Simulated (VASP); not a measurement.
A run of VASP 6.6.1 is set up as follows.

File INCAR:

```
SYSTEM = BaAlSiH
PREC = Accurate
ENCUT = 520
EDIFF = 1E-6
ISMEAR = 0
SIGMA = 0.05
LREAL = .False.
LASPH = .True.
NELM = 100
ALGO = Normal
ISIF = 2
LWAVE = .False.
LCHARG = .True.
GGA = CA
LELF = .True.
LVHAR = .True.
NBANDS = 17
```

Contents of KPOINTS:

```
Automatic mesh
0
Gamma
  9 9 6
  0 0 0
```

Contents of POSCAR:

```
BaAlSiH
1.0
    4.3342275204      0.0000000000      0.0000000000
   -2.1671137602      3.7535511384      0.0000000000
    0.0000000000      0.0000000000      5.2625520000
Ba Al Si H
1 1 1 1
Direct
    1.0000000000      0.0000000000      0.0004360000
    0.6400252286      0.2800504573      0.4652480000
    0.3333333333      0.6666666667      0.5423070000
    0.6666666667      0.3333333333      0.1349100000
```

Potentials or basis: VASP PAW LDA potentials, release 64 (Ba_sv, Al, Si, H).

Run with:

```sh
$ cat potpaw_LDA.64/Ba_sv/POTCAR potpaw_LDA.64/Al/POTCAR potpaw_LDA.64/Si/POTCAR potpaw_LDA.64/H/POTCAR > POTCAR
$ mpirun -np 1 vasp_std > vasp.out
```

Problem. What does it give for the largest force?

Solution. 1.802 eV/Å.

Problem. What does it give for the pressure?

Solution. -2.5 GPa.

Problem. Estimate the band gap on the k mesh.

Solution. 0.26 eV (least direct gap 1.13 eV).

Stress tensor (GPa, compression positive):
```
-3.16  0.00  0.00
 0.00 -1.14 -0.58
 0.00 -0.58 -3.12
```

Caveat: the cell differs from its parent crystal (all Al atoms moved -0.200 Å, as atom 2 along Cartesian [0 1 0]); spin-orbit coupling is left out, which moves the levels of the heavy elements; forces of over 1 eV/Å act on the atoms, so gaps and moduli don't describe the material at rest. A k mesh can miss the band edges.

Time and hardware: the LDA single point behind this (4 atoms in its input) needed 2.5 min (wall time) on one MPI rank of Intel Xeon Platinum 8488C (Sapphire Rapids). The host was shared, so the time is rough.
